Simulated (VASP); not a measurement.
Write the native input for VASP 6.6.1 that does the following.

- Task: single point
- Functional: PBE
- Potentials or basis: VASP PAW PBE potentials, release 64 (K_sv, La)
- Cutoff: 520 eV
- k mesh: 11 × 11 × 11
- Occupations: fermi-dirac, width 0.05 eV
- Spin: no spin polarisation
- Dipole correction: no
- Further INCAR settings: ALGO = Normal; EDIFF = 1e-06; NBANDS = 17

The structure of KLa (L11 type) lies in POSCAR:

```
KLa
1.0
    1.9307056183     -1.1146934085      7.5748269633
    0.0000000000      2.2293868170      7.5748269633
   -1.9307056183     -1.1146934085      7.5748269633
K La
1 1
Direct
    0.0000000000      0.0000000000      0.0000000000
    0.5000000000      0.5000000000      0.5000000000
```

The input as run:

INCAR

```
SYSTEM = KLa
PREC = Accurate
ENCUT = 520
EDIFF = 1E-6
ISMEAR = -1
SIGMA = 0.05
LREAL = .False.
LASPH = .True.
NELM = 60
ALGO = Normal
ISIF = 2
LWAVE = .False.
LCHARG = .False.
GGA = PE
NBANDS = 17
```

KPOINTS

```
Automatic mesh
0
Gamma
  11 11 11
  0 0 0
```

Potentials or basis: VASP PAW PBE potentials, release 64 (K_sv, La).

The run is started by

```sh
$ cat potpaw_PBE.64/K_sv/POTCAR potpaw_PBE.64/La/POTCAR > POTCAR
$ mpirun -np 1 vasp_std > vasp.out
```

Results of the run:

- Pressure: -0.7 GPa
- Band gap on the k mesh: zero (bands 10 and 11 overlap by 0.44 eV)

Caveat: spin-orbit coupling is left out, which moves the levels of the heavy elements.

Run time: 8.4 min on 1 thread of AMD EPYC 9R45 96-Core Processor (Zen 5), with other jobs on the host, peak memory 0.68 GiB.
